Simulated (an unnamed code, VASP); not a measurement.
## ZrSnTe4: VASP beside the unnamed code

```
Zr Sn Te
1.0
     0.00000    4.42566    4.42566
     4.42566    0.00000    4.42566
     4.42566    4.42566    0.00000
Zr Sn Te
1 1 4
Direct
  0.25000 0.25000 0.25000
  0.00000 0.00000 0.00000
  0.62440 0.62440 0.62440
  0.62440 0.62440 0.12680
  0.62440 0.12680 0.62440
  0.12680 0.62440 0.62440
```

Change from the starting cell: species swapped into the YbCdCu4 type (F-43m, No. 216).

Alike in both runs: functional PBE; k mesh 8 × 8 × 8; occupations gaussian, width 0.1 eV; no spin polarisation.

The unnamed code relaxed the structure, and its values are those at the end. VASP's run is a single point on that final structure, the one shown.

```csv
,VASP,unnamed code
version,VASP 6.6.1,unnamed code
potentials or method,"VASP PAW PBE potentials, release 64 (Zr_sv, Sn_d, Te)","scalar-relativistic, plane waves, PAW"
plane-wave cutoff (eV),520,420
valence electrons in the cell,50,90
```

The unnamed code gave:

* gap on the k mesh at the Fermi level (eV): none
* pressure (GPa): 0.0

Estimate VASP's values.

gap on the k mesh at the Fermi level (eV): none; pressure (GPa): -0.1.

A gap of «none» marks a metal or a gap that the smearing closes. VASP's potentials hold 50 valence electrons a cell and the unnamed code's 90, so a difference there can come from the potentials and not from the codes.

Neither program's run includes spin-orbit coupling.

Run times:

|  | VASP | unnamed code |
| --- | --- | --- |
| wall time | not given | 212 s |
| run on | 1 core | 1 thread |
| processor | Intel Xeon 6975P-C (Granite Rapids) | Intel Xeon at 2.5 GHz (Skylake/Cascade Lake) |
| launch command | `mpirun -np 1 vasp_std > vasp.out` | `dft run input.yaml --threads 1 --pin off --max-ram 2560MiB --backend cpu --events-out ev --progress --plain --runs-dir out` |

Each time is that of a single run on a shared host, so it is rough. The unnamed code's time covers its whole relaxation, of 5 steps. The unnamed code was a development build.
